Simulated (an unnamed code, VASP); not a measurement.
**One calculation of Cd3HgO4, two programs**

```
CELL_PARAMETERS angstrom
4.77665 0.00099 -0.00029
0.00102 4.77336 0.00019
-2.38919 -2.38697 4.87905
ATOMIC_POSITIONS crystal
Cd 0.74998 0.24997 0.49997
Cd 0.25000 0.75003 0.50003
Cd 0.50000 0.50000 0.00000
Hg 0.00003 0.00001 0.00003
O 0.50001 0.99999 0.99999
O 0.73990 0.73991 0.47979
O 0.00000 0.49999 0.99999
O 0.26008 0.26009 0.52020
```

Change from the starting cell: cell x1, atoms moved at random (sigma 0.1 Å) and cell strained at random (1.5 %), then relaxed without symmetry.

Alike in both runs: functional PBE; k mesh 6 × 6 × 6; occupations gaussian, width 0.2 eV; no spin polarisation.

The unnamed code relaxed the structure, and its values are those at the end. VASP's run is a single point on that final structure, the one shown.

|  | VASP | unnamed code |
| --- | --- | --- |
| version | VASP 6.6.1 | unnamed code |
| potentials or method | VASP PAW PBE potentials, release 64 (Cd_sv_GW, Hg_sv_GW, O) | scalar-relativistic, plane waves, PAW |
| plane-wave cutoff (eV) | 700 | 420 |
| valence electrons in the cell | 104 | 104 |

VASP gave:

```
gap on the k mesh at the Fermi level (eV) : none
pressure (GPa)                            : -0.2
```

Question: Estimate the unnamed code's values.

Answer: gap on the k mesh at the Fermi level (eV): none; pressure (GPa): 0.1.

A gap of «none» marks a metal or a gap that the smearing closes.

Spin-orbit coupling is off throughout.

Time and hardware:

- unnamed code: 156 s of wall time on 4 threads of an Arm Neoverse V2, started by `dft run input.yaml --threads 4 --pin off --max-ram 8192MiB --backend cpu --events-out ev --progress --plain --runs-dir out`.

Each time is that of a single run on a shared host, so it is rough. The unnamed code's time covers its whole relaxation, of 7 steps. The unnamed code was a development build. These times show the scale of the cost.
